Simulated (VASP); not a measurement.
Write the native input for VASP 6.6.1 that does the following.

| Property | Result |
| --- | --- |
| Task | single point |
| Functional | PBE |
| Dispersion | D3(BJ) |
| Potentials or basis | VASP PAW PBE potentials, release 64 (Hg) |
| Cutoff | 520 eV |
| k mesh | 18 × 18 × 6 |
| Occupations | gaussian, width 0.15 eV |
| Spin | no spin polarisation |
| Dipole correction | no |
| Further INCAR settings | ALGO = Normal; EDIFF = 1e-06; NBANDS = 32 |

The structure of Hg lies in POSCAR:

```
Hg
1.0
    3.3832244198      0.0000000000      0.0000000000
   -1.6916122099      2.9299582942      0.0000000000
    0.0000000000      0.0000000000     10.3039993053
Hg
4
Direct
    0.0000000000      0.0000000000      0.0000000000
    0.3333333333      0.6666666667      0.2500000000
    0.0000000000      0.0000000000      0.5000000000
    0.6666666667      0.3333333333      0.7500000000
```

This cell differs from its parent crystal: ratio of the length along z to the lengths across it x 0.96, volume and fractional coordinates fixed.

One way to write it, as run:

INCAR

```
  PREC = Accurate
  ENCUT = 520
  EDIFF = 1E-6
  ISMEAR = 0
  SIGMA = 0.15
  LREAL = F
  LASPH = T
  NELM = 100
  ALGO = Normal
  ISIF = 2
  LWAVE = F
  LCHARG = F
  GGA = PE
  IVDW = 12
  NBANDS = 32
```

KPOINTS

```
regular mesh
0
Gamma
  18 18 6
```

Potentials or basis: VASP PAW PBE potentials, release 64 (Hg).

Command:

```sh
$ cat potpaw_PBE.64/Hg/POTCAR > POTCAR
$ mpirun -np 1 vasp_std > vasp.out
```

It gave:

* Pressure: 0.2 GPa
* Band gap on the k mesh: zero (bands 24 and 25 overlap by 0.94 eV)
* Dispersion energy per atom: -0.410 eV

Caveat: spin-orbit coupling is left out, which moves the levels of the heavy elements.

It took 8.1 min on 1 thread of Intel(R) Xeon(R) 6975P-C (Granite Rapids), with other jobs on the host, peak memory 0.49 GiB.
